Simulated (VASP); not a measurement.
NaF: single point with r2SCAN

NaF:

```
Na F
1.0
     0.00000    2.32000    2.32000
     2.32000    0.00000    2.32000
     2.32000    2.32000    0.00000
Na F
1 1
Direct
  0.00000 0.00000 0.00000
  0.50000 0.50000 0.50000
```

```
Program                : VASP 6.6.1
Task                   : single point
Functional             : r2SCAN
Potentials or basis    : VASP PAW PBE potentials, release 64 (Na_pv, F)
Cutoff                 : 660 eV
k mesh                 : 4 × 4 × 4, shifted
Occupations            : gaussian, width 0.01 eV
Spin                   : no spin polarisation
Dipole correction      : no
Further INCAR settings : ALGO = Normal; EDIFF = 1e-06; NBANDS = 14; ISYM = 0
```

* Pressure: -2.3 GPa
* Band gap on the k mesh: 7.73 eV

Levels at points of the mesh, in eV from the valence-band top:
```
           k point  band 3  band 4  band 5  band 6  band 7  band 8  band 9  band 10  band 11  band 12
(0.12, 0.12, 0.12)  -19.47  -19.37   -0.24    0.00    0.00    7.73   18.02    20.07    20.07    24.52
```

Wall time 3.9 min on 1 thread of Intel Xeon 8481C (shared host), peak memory 0.19 GiB.

Caveat: the k points lie up to 0.59 Å⁻¹ apart; the PAW data sets were made with another functional, which shifts forces and pressure a little; a shifted mesh leaves out Γ, where band edges can lie. r2SCAN opens gaps a little over a GGA but as a rule still falls short of measured ones.
